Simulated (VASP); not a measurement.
# TlCrO2 (R-3m) in VASP: single point with PBE

Aim: the single point of TlCrO2 with PBE.

All numbers are computed with VASP 6.6.1; they aren't measurements. Logs are shortened: lines on timing, memory, paths and dates and some standing lists are left out, and cuts for length are marked.

### 1 The cell of the first run

Symmetry: R-3m, No. 166, trigonal system. The conventional cell has a = 3.150 Å, b = 3.150 Å, c = 17.155 Å, α = 90.00°, β = 90.00°, γ = 120.00°. Tl (site symmetry -3m) has 6 O at 2.50 Å and 6 Tl at 3.15 Å and 6 Cr at 3.39 Å within 3.4 Å. Cr (site symmetry -3m) has 6 O at 2.15 Å within 2.8 Å. O (site symmetry 3m) has 3 Cr at 2.15 Å and 3 Tl at 2.50 Å within 2.8 Å.

### 2 Single point, PBE, collinear spin, ferromagnetic start

Input file INCAR:

```
PREC = Accurate
ENCUT = 520
EDIFF = 1E-6
ISMEAR = -1
SIGMA = 0.05
LREAL = False
LASPH = True
NELM = 150
ALGO = Normal
ISIF = 2
LWAVE = False
LCHARG = False
ISPIN = 2
MAGMOM = 0 4.5 0 0
LORBIT = 11
LMAXMIX = 4
GGA = PE
NBANDS = 30
```

Input file KPOINTS:

```
regular mesh
0
Gamma
  10 10 10
```

Input file POSCAR:

```
TlCrO2
1.0
    1.5751478100      0.9094120100      5.7183876300
   -1.5751478100      0.9094120100      5.7183876300
    0.0000000000     -1.8188240300      5.7183876300
Tl Cr O
1 1 2
Direct
    0.5000000000      0.5000000000      0.5000000000
    0.0000000000      0.0000000000      0.0000000000
    0.2667000000      0.2667000000      0.2667000000
    0.7333000000      0.7333000000      0.7333000000
```

Potentials or basis: VASP PAW PBE potentials, release 64 (Tl_d, Cr_pv, O).

The run is started by

```console
$ cat potpaw_PBE.64/Tl_d/POTCAR potpaw_PBE.64/Cr_pv/POTCAR potpaw_PBE.64/O/POTCAR > POTCAR
$ mpirun -np 1 vasp_std > vasp.out
```

OUTCAR:

```text
PREC = Accurate
   ENCUT = 520
   EDIFF = 1E-6
   ISMEAR = -1
   LREAL = False
   LASPH = True
   NELM = 150
   ISIF = 2
   ISPIN = 2
   LORBIT = 11
   GGA = PE

 ion  position               nearest neighbor table
   1  0.500  0.500  0.500-   3 2.50   3 2.50   4 2.50   4 2.50   3 2.50   4 2.50   2 3.39   2 3.39
                             2 3.39   2 3.39   2 3.39   2 3.39
   2  0.000  0.000  0.000-   4 2.15   4 2.15   3 2.15   3 2.15   4 2.15   3 2.15   1 3.39   1 3.39
                             1 3.39   1 3.39   1 3.39   1 3.39
   3  0.267  0.267  0.267-   2 2.15   2 2.15   2 2.15   1 2.50   1 2.50   1 2.50
   4  0.733  0.733  0.733-   2 2.15   2 2.15   2 2.15   1 2.50   1 2.50   1 2.50

  LATTYP: Found a trigonal (rhomboedric) cell.
 ALAT       =     6.0006731218
 COS(alpha) =     0.8621925539

  Lattice vectors:

 A1 = (   1.5751478100,   0.9094120100,   5.7183876300)
 A2 = (  -1.5751478100,   0.9094120100,   5.7183876300)
 A3 = (   0.0000000000,  -1.8188240300,   5.7183876300)

Analysis of symmetry for initial positions (statically):
=====================================================================
 Subroutine PRICEL returns:
 Original cell was already a primitive cell.

 Routine SETGRP: Setting up the symmetry group for a
 trigonal (rhombohedral) supercell.

 Subroutine GETGRP returns: Found 12 space group operations
 (whereof 12 operations were pure point group operations)
 out of a pool of 12 trial point group operations.

The static configuration has the point symmetry D_3d.

Analysis of symmetry for dynamics (positions and initial velocities):
=====================================================================
 Subroutine PRICEL returns:
 Original cell was already a primitive cell.

 Routine SETGRP: Setting up the symmetry group for a
 trigonal (rhombohedral) supercell.

 Subroutine GETGRP returns: Found 12 space group operations
 (whereof 12 operations were pure point group operations)
 out of a pool of 12 trial point group operations.

The dynamic configuration has the point symmetry D_3d.

Analysis of structural, dynamic, and magnetic symmetry:
=====================================================================
 Subroutine PRICEL returns:
 Original cell was already a primitive cell.

 Routine SETGRP: Setting up the symmetry group for a
 trigonal (rhombohedral) supercell.

 Subroutine GETGRP returns: Found 12 space group operations
 (whereof 12 operations were pure point group operations)
 out of a pool of 12 trial point group operations.

The overall configuration has the point symmetry D_3d.

 Subroutine INISYM returns: Found 12 space group operations
 (whereof 12 operations are pure point group operations),
 and found     1 'primitive' translations

----------------------------------------------------------------------------------------

                                     Primitive cell

  volume of cell :      49.1481

  direct lattice vectors                    reciprocal lattice vectors
     1.575147810  0.909412010  5.718387630     0.317430527  0.183268600  0.058291490
    -1.575147810  0.909412010  5.718387630    -0.317430527  0.183268600  0.058291490
     0.000000000 -1.818824030  5.718387630     0.000000000 -0.366537200  0.058291489

  length of vectors
     6.000673122  6.000673122  6.000673124     0.371143392  0.371143392  0.371143391

  position of ions in fractional coordinates (direct lattice)
     0.500000000  0.500000000  0.500000000
     0.000000000  0.000000000  0.000000000
     0.266700000  0.266700000  0.266700000
     0.733300000  0.733300000  0.733300000

  ion indices of the primitive-cell ions
   primitive index   ion index
                 1           1
                 2           2
                 3           3
                 4           4

----------------------------------------------------------------------------------------

 KPOINTS: regular mesh

Automatic generation of k-mesh.
 Grid dimensions read from file:
 generate k-points for:   10   10   10

 Generating k-lattice:

  Cartesian coordinates                     Fractional coordinates (reciprocal lattice)
     0.031743053  0.018326860  0.005829149     0.100000000 -0.000000000  0.000000000
    -0.031743053  0.018326860  0.005829149    -0.000000000  0.100000000  0.000000000
     0.000000000 -0.036653720  0.005829149     0.000000000  0.000000000  0.100000000

  Length of vectors
     0.037114339  0.037114339  0.037114339

  Shift w.r.t. Gamma in fractional coordinates (k-lattice)
     0.000000000  0.000000000  0.000000000

 Subroutine IBZKPT returns following result:
 ===========================================

 Found    116 irreducible k-points:

 Following reciprocal coordinates:
            Coordinates               Weight
  0.000000  0.000000  0.000000      1.000000
  0.100000  0.000000  0.000000      6.000000
  0.200000  0.000000  0.000000      6.000000
  0.300000  0.000000  0.000000      6.000000
  0.400000  0.000000  0.000000      6.000000
  0.500000  0.000000  0.000000      3.000000
[... 16 lines left out ...]
  0.300000  0.300000  0.000000      6.000000
  0.400000  0.300000  0.000000     12.000000
 [... further k-points ...]
   k-points           NKPTS =    116   k-points in BZ     NKDIM =    116   number of bands    NBANDS=     30
   number of dos      NEDOS =    301   number of ions     NIONS =      4
   total plane-waves  NPLWV = 110592
   dimension x,y,z NGX =    48 NGY =   48 NGZ =   48
   dimension x,y,z NGXF=    96 NGYF=   96 NGZF=   96
   ions per type =               1   1   2
   NGX,Y,Z   is equivalent  to a cutoff of  13.30, 13.30, 13.30 a.u.
   NGXF,Y,Z  is equivalent  to a cutoff of  26.60, 26.60, 26.60 a.u.
 SYSTEM =  unknown system
   PREC   = accura    normal or accurate (medium, high low for compatibility)
   ISTART =      0    job   : 0-new  1-cont  2-samecut
   ICHARG =      2    charge: 1-file 2-atom 10-const
   ISPIN  =      2    spin polarized calculation?
   LNONCOLLINEAR =      F non collinear calculations
   LSORBIT =      F    spin-orbit coupling
   LASPH  =      T    aspherical Exc in radial PAW
   ENCUT  =  520.0 eV  38.22 Ry    6.18 a.u.  11.16 11.16 11.16*2*pi/ulx,y,z
   NELM   =    150;   NELMIN=  2; NELMDL= -5     # of ELM steps
   EDIFF  = 0.1E-05   stopping-criterion for ELM
   LREAL  =      F    real-space projection
   EDIFFG = 0.1E-04   stopping-criterion for IOM
   NSW    =      0    number of steps for IOM
   IBRION =     -1    ionic relax: 0-MD 1-quasi-New 2-CG
   NFREE  =      0    steps in history (QN), initial steepest desc. (CG)
   ISIF   =      2    stress and relaxation
   ISYM   =      2    0-nonsym 1-usesym 2-fastsym
   POTIM  = 0.5000    time-step for ionic-motion
   TEBEG  =    0.0;   TEEND  =   0.0 temperature during run
   PSTRESS=    0.0 pullay stress
   NELECT =      37.0000    total number of electrons
   NUPDOWN=      -1.0000    fix difference up-down
   EMIN   =  10.00;   EMAX   =-10.00  energy-range for DOS
   EFERMI =   0.00;   METHOD = LEGACY
   ISMEAR =    -1;   SIGMA  =   0.05  broadening in eV -4-tet -1-fermi 0-gaus
   EFERMI_NEDOS =   21; number of points for ismear=-14 and -15
   IALGO  =     38    algorithm
   IMIX   =      4    mixing-type and parameters
     AMIX     =   0.40;   BMIX     =  1.00
     AMIX_MAG =   1.60;   BMIX_MAG =  1.00
  volume/ion in A,a.u.               =      12.29        82.92
  Fermi-wavevector in a.u.,A,eV,Ry     =   1.489269  2.814310 30.176659  2.217922
  Thomas-Fermi vector in A             =   2.602199
   LORBIT       =     11    0 simple, 1 ext, 2 COOP (PROOUT), +10 PAW based schemes
   GGA     = PE    functional components
   LHFCALC =     F    Hartree Fock is set to
   AEXX    =    0.0000 exact exchange contribution
   IVDW    =     0    specifies the selected vdW correction
   LEPSILON=     F    determine dielectric tensor
   LRPA    =     F    only Hartree local field effects (RPA)
 spin polarized calculation
  energy-cutoff  :      520.00
  volume of cell :       49.15
 maximum number of plane-waves:      1338
 NGX is ok and might be reduce to    48

 number of electron      36.9999999 magnetization       3.0003015

 Free energy of the ion-electron system (eV)
  ---------------------------------------------------
  ext. energy  EPLUGINS =         0.00000000
  ---------------------------------------------------
  free energy    TOTEN  =       -25.71372123 eV

  energy without entropy =      -25.71340048  energy(sigma->0) =      -25.71356085

 E-fermi :   8.3250     XC(G=0): -11.9768

 val. band max:        8.1882626179   @ k =   0.5000   0.0000   0.0000
 cond. band min:       8.4133223714   @ k =   0.5000   0.0000   0.0000
 fundamental gap:      0.2250597535
 Fermi energy:         8.3249845689

 spin component 1

 k-point     1 :       0.0000    0.0000    0.0000
  band No.  band energies     occupation
      1     -36.5503      1.00000
      2     -36.4747      1.00000
      3     -36.4747      1.00000
      4     -11.3176      1.00000
      5     -10.2905      1.00000
      6      -3.4632      1.00000
[... 22 lines left out ...]
     29      22.3977      0.00000
     30      24.0531      0.00000

 k-point     2 :       0.1000    0.0000    0.0000
  band No.  band energies     occupation
      1     -36.5489      1.00000
      2     -36.4829      1.00000
      3     -36.4766      1.00000
      4     -11.2345      1.00000
      5     -10.2937      1.00000
      6      -3.3649      1.00000
[... 22 lines left out ...]
     29      21.7886      0.00000
     30      23.1923      0.00000

 k-point     3 :       0.2000    0.0000    0.0000
  band No.  band energies     occupation
      1     -36.5452      1.00000
      2     -36.5043      1.00000
      3     -36.4815      1.00000
      4     -11.0130      1.00000
      5     -10.2963      1.00000
      6      -3.3160      1.00000
[... 682 lines left out ...]
     29      20.2429      0.00000
     30      21.2191      0.00000

 k-point    24 :       0.4000    0.3000    0.0000
  band No.  band energies     occupation
      1     -36.5422      1.00000
      2     -36.5377      1.00000
      3     -36.4947      1.00000
      4     -10.5169      1.00000
      5     -10.3376      1.00000
      6      -3.3885      1.00000
[... 22 lines left out ...]
     29      19.9285      0.00000
     30      20.5552      0.00000

 [... further k-points ...]

 spin component 2

 k-point     1 :       0.0000    0.0000    0.0000
  band No.  band energies     occupation
      1     -33.4576      1.00000
      2     -33.4576      1.00000
      3     -33.4319      1.00000
      4     -11.3223      1.00000
      5     -10.3351      1.00000
      6      -3.4791      1.00000
[... 22 lines left out ...]
     29      22.5186      0.00000
     30      24.7032      0.00000

 k-point     2 :       0.1000    0.0000    0.0000
  band No.  band energies     occupation
      1     -33.4674      1.00000
      2     -33.4598      1.00000
      3     -33.4301      1.00000
      4     -11.2417      1.00000
      5     -10.3387      1.00000
      6      -3.3814      1.00000
[... 22 lines left out ...]
     29      22.0707      0.00000
     30      23.9191      0.00000

 k-point     3 :       0.2000    0.0000    0.0000
  band No.  band energies     occupation
      1     -33.4928      1.00000
      2     -33.4655      1.00000
      3     -33.4252      1.00000
      4     -11.0273      1.00000
      5     -10.3423      1.00000
      6      -3.3313      1.00000
[... 682 lines left out ...]
     29      20.9982      0.00000
     30      21.9194      0.00000

 k-point    24 :       0.4000    0.3000    0.0000
  band No.  band energies     occupation
      1     -33.5372      1.00000
      2     -33.4809      1.00000
      3     -33.4159      1.00000
      4     -10.5493      1.00000
      5     -10.3847      1.00000
      6      -3.4024      1.00000
[... 22 lines left out ...]
     29      20.7175      0.00000
     30      21.3371      0.00000

 [... further k-points ...]

------------------------ aborting loop because EDIFF is reached ----------------------------------------

  FORCE on cell =-STRESS in cart. coord.  units (eV):
  Direction    XX          YY          ZZ          XY          YZ          ZX
  --------------------------------------------------------------------------------------
  -------------------------------------------------------------------------------------
  Total        1.9822363      1.9822363      5.8359865      0.0000000     -0.0000000      0.0000000
  in kB       64.6188417     64.6188418    190.2470882      0.0000000     -0.0000001      0.0000000
  external PRESSURE =     106.4949239 kB  Pullay stress =       0.0000000 kB

 VOLUME and BASIS-vectors are now :
 -----------------------------------------------------------------------------
  energy-cutoff  :      520.00
  volume of cell :       49.15
      direct lattice vectors                 reciprocal lattice vectors
     1.575147810  0.909412010  5.718387630     0.317430527  0.183268600  0.058291490
    -1.575147810  0.909412010  5.718387630    -0.317430527  0.183268600  0.058291490
     0.000000000 -1.818824030  5.718387630     0.000000000 -0.366537200  0.058291489

 POSITION                                       TOTAL-FORCE (eV/Angst)
 -----------------------------------------------------------------------------------
      0.00000     -0.00000      8.57758         0.000000     -0.000000      0.000000
      0.00000      0.00000      0.00000        -0.000000     -0.000000     -0.000000
      0.00000     -0.00000      4.57528         0.000000     -0.000000      3.512001
      0.00000     -0.00000     12.57988         0.000000      0.000000     -3.512001
 -----------------------------------------------------------------------------------
    total drift:                                0.000000      0.000000     -0.000000

  FREE ENERGIE OF THE ION-ELECTRON SYSTEM (eV)
  ---------------------------------------------------
  free  energy   TOTEN  =       -25.7137212331 eV

  energy  without entropy=      -25.7134004756  energy(sigma->0) =      -25.71356085

 total charge

# of ion       s       p       d       tot
------------------------------------------
    1        1.256   0.322   9.735  11.312
    2        0.239   6.227   3.979  10.445
    3        1.582   3.382   0.000   4.964
    4        1.582   3.382   0.000   4.964
--------------------------------------------------
tot          4.658  13.314  13.714  31.685

 magnetization (x)

# of ion       s       p       d       tot
------------------------------------------
    1       -0.035  -0.003  -0.002  -0.039
    2        0.032   0.023   2.910   2.965
    3        0.001  -0.043   0.000  -0.042
    4        0.001  -0.043   0.000  -0.042
--------------------------------------------------
tot         -0.000  -0.065   2.908   2.842
```

Wall time 22 min (1 thread of Intel Xeon (Emerald Rapids), shared host); peak memory 0.59 GiB.

Results:

```yaml
Free_energy: -25.7137 eV
Pressure: 10.6 GPa
Largest_force: 3.512 eV/Å
Band_gap_on_the_k_mesh: 0.23 eV
Net_moment: 3.00 μB per cell
Site_moments: Tl -0.04; Cr +2.96; O -0.04 μB
Valence_electrons_inside_the_program's_atomic_spheres: Tl 11.31; Cr 10.45; O 4.96
```

Forces on the atoms (eV/Å):
```
Tl   0.000  0.000  0.000
Cr   0.000  0.000  0.000
O    0.000  0.000  3.512
O    0.000  0.000 -3.512
```

Stress tensor (GPa, compression positive):
```
 6.46  0.00  0.00
 0.00  6.46  0.00
 0.00  0.00 19.02
```

Caveat: the stress differs along the axes, from 6 to 19 GPa; spin-orbit coupling is left out, which moves the levels of the heavy elements; a cell with one magnetic atom can't hold antiferromagnetic order, which such compounds often take; forces of over 1 eV/Å act on the atoms, so gaps and moduli don't describe the material at rest. A k mesh can miss the band edges.
